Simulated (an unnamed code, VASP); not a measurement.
Au: VASP beside the unnamed code

```
Au
1.0
     0.00000    1.98413    2.01482
     1.98413    0.00000    2.01482
     1.98413    1.98413    0.00000
Au
1
Direct
  0.00000 0.00000 0.00000
```

Change from the starting cell: strain -0.030 along x and y, -0.015 along z, atoms carried along.

Alike in both runs: task single point; functional r2SCAN; k mesh 20 × 20 × 20; occupations gaussian, width 0.15 eV; no spin polarisation.

```csv
,VASP,unnamed code
version,VASP 6.6.1,unnamed code
potentials or method,"VASP PAW PBE potentials, release 64 (Au)","scalar-relativistic, plane waves, PAW"
plane-wave cutoff (eV),520,500
valence electrons in the cell,11,19
```

The unnamed code gave:

```
gap on the k mesh at the Fermi level (eV)                     : none
pressure (GPa)                                                : 20.8
traceless stress, the component that is largest in VASP (GPa) : -0.47
```

Q: Which values does VASP return?

A: gap on the k mesh at the Fermi level (eV): none; pressure (GPa): 21.4; traceless stress, the component that is largest in VASP (GPa): -0.48.

VASP's potentials were made for PBE, not for r2SCAN. A gap of «none» marks a metal or a gap that the smearing closes. VASP's potentials hold 11 valence electrons a cell and the unnamed code's 19, so a difference there can come from the potentials and not from the codes.

Neither program's run includes spin-orbit coupling.

How long it took:

|  | VASP | unnamed code |
| --- | --- | --- |
| wall time | not given | 31 s |
| run on | 1 core | 1 thread |
| processor | Intel Xeon 8259CL | Intel Xeon at 2.5 GHz (Skylake/Cascade Lake) |
| launch command | `mpirun -np 1 vasp_std > vasp.out` | `dft run input.yaml --threads 1 --pin off --max-ram 2560MiB --backend cpu --events-out ev --progress --plain --runs-dir out` |

Each run was timed once on a host shared with other jobs, which can slow it. A time includes anything else that the run computed. The unnamed code was a development build.
